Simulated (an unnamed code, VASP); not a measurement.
## Two plane-wave programs on GaSb

```xyz
4
Lattice="3.9788 0.0000 0.0000 -1.9894 3.4457 0.0000 0.0000 0.0000 7.1621" Properties=species:S:1:pos:R:3 pbc="T T T"
Ga    0.0000    0.0000    0.0000
Ga    0.0000    0.0000    3.5811
Sb    0.0000    2.2972    5.3716
Sb    1.9894    1.1486    1.7905
```

Alike in both runs: functional PBE; k mesh 15 × 15 × 8; occupations gaussian, width 0.1 eV; no spin polarisation.

The unnamed code relaxed the structure, and its values are those at the end. VASP's run is a single point on that final structure, the one shown.

```csv
,VASP,unnamed code
version,VASP 6.6.1,unnamed code
potentials or method,"VASP PAW PBE potentials, release 64 (Ga_d, Sb)","scalar-relativistic, plane waves, PAW"
plane-wave cutoff (eV),520,420
valence electrons in the cell,36,56
```

|  | VASP | unnamed code | unnamed code less VASP |
| --- | --- | --- | --- |
| gap on the k mesh at the Fermi level (eV) | none | none | - |
| pressure (GPa) | 0.0 | 0.0 | -0.02 |

A gap of «none» marks a metal or a gap that the smearing closes. VASP's potentials hold 36 valence electrons a cell and the unnamed code's 56, so a difference there can come from the potentials and not from the codes.

Spin-orbit coupling is off throughout.

Run times:

- unnamed code: 90 s of wall time on 1 thread of an Arm Neoverse V2, started by `dft run input.yaml --threads 1 --pin off --max-ram 2048MiB --backend cpu --events-out ev --progress --plain --runs-dir out`.

Each time is that of a single run on a host shared with other jobs, which can slow it. The unnamed code's time covers its whole relaxation, of 4 steps. The unnamed code was a development build. These times show the scale of the cost.
